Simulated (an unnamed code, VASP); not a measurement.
## Al3GaN4 in VASP and in the unnamed code

Contents of INCAR:

```
ALGO = Normal
EDIFF = 1E-6
ENCUT = 520
GGA = PE
ISIF = 2
ISMEAR = 0
LASPH = True
LCHARG = False
LREAL = False
LWAVE = False
NBANDS = 31
NELM = 100
PREC = Accurate
SIGMA = 0.01
```

The input KPOINTS:

```
k-points
0
Gamma
  6 6 2
```

The input POSCAR:

```
Al3GaN4
1.0
    3.1100904541      0.0000000000      0.0000000000
    0.0000000000      3.1100904541      0.0000000000
    0.0000000000      0.0000000000      8.7712544629
Al N Ga
3 4 1
Direct
    0.0000000000      0.0000000000      0.7541770748
    0.5000000000      0.5000000000      0.0000000000
    0.0000000000      0.0000000000      0.2458229252
    0.0000000000      0.5000000000      0.8769712396
    0.5000000000      0.0000000000      0.1230287604
    0.0000000000      0.5000000000      0.3671984909
    0.5000000000      0.0000000000      0.6328015091
    0.5000000000      0.5000000000      0.5000000000
```

Input for the unnamed code:

```yaml
crystal:
  lattice:
    - [3.1100904541, 0.0, 0.0]
    - [0.0, 3.1100904541, 0.0]
    - [0.0, 0.0, 8.7712544629]
  atoms:
    - { symbol: Al, position: [0.0, 0.0, 0.7541770748] }
    - { symbol: "N", position: [0.0, 0.5, 0.8769712396] }
    - { symbol: Al, position: [0.5, 0.5, 0.0] }
    - { symbol: "N", position: [0.5, 0.0, 0.1230287604] }
    - { symbol: Al, position: [0.0, 0.0, 0.2458229252] }
    - { symbol: "N", position: [0.0, 0.5, 0.3671984909] }
    - { symbol: Ga, position: [0.5, 0.5, 0.5] }
    - { symbol: "N", position: [0.5, 0.0, 0.6328015091] }
kpoints:
  mp_grid: { grid: [6, 6, 2] }
hamiltonian:
  xc: pbe
scf:
  occupations: { method: fixed }
  n_extra_bands: 6
output:
  forces: true
  stress: true
  eigenvalues: true
```

Alike in both runs: task single point; functional PBE; k mesh 6 × 6 × 2; no spin polarisation.

```csv
,VASP,unnamed code
version,VASP 6.6.1,unnamed code
potentials or method,"VASP PAW PBE potentials, release 64 (Al, N, Ga_d)","plane waves, PAW"
plane-wave cutoff (eV),520,420
occupations,"gaussian, width 0.01 eV",fixed
valence electrons in the cell,42,42
```

|  | VASP | unnamed code | unnamed code less VASP |
| --- | --- | --- | --- |
| gap on the k mesh at the Fermi level (eV) | 3.26 | 3.27 | +0.006 |
| pressure (GPa) | 5.9 | 6.1 | +0.19 |
| rms of the force components (eV/Å) | 0.006 | 0.003 | -0.0030 |

How long it took:

|  | VASP | unnamed code |
| --- | --- | --- |
| wall time | not given | 1.6 s |
| run on | 1 core | 2 threads |
| processor | Intel Xeon 6975P-C (Granite Rapids) | Arm Neoverse V2 |
| launch command | `mpirun -np 1 vasp_std > vasp.out` | `dft run input.yaml --threads 2 --pin off --max-ram 3686MiB --backend cpu --events-out ev --progress --plain --runs-dir out` |

Each time is that of a single run on a host shared with other jobs, which can slow it. A time includes anything else that the run computed. The unnamed code was a development build.
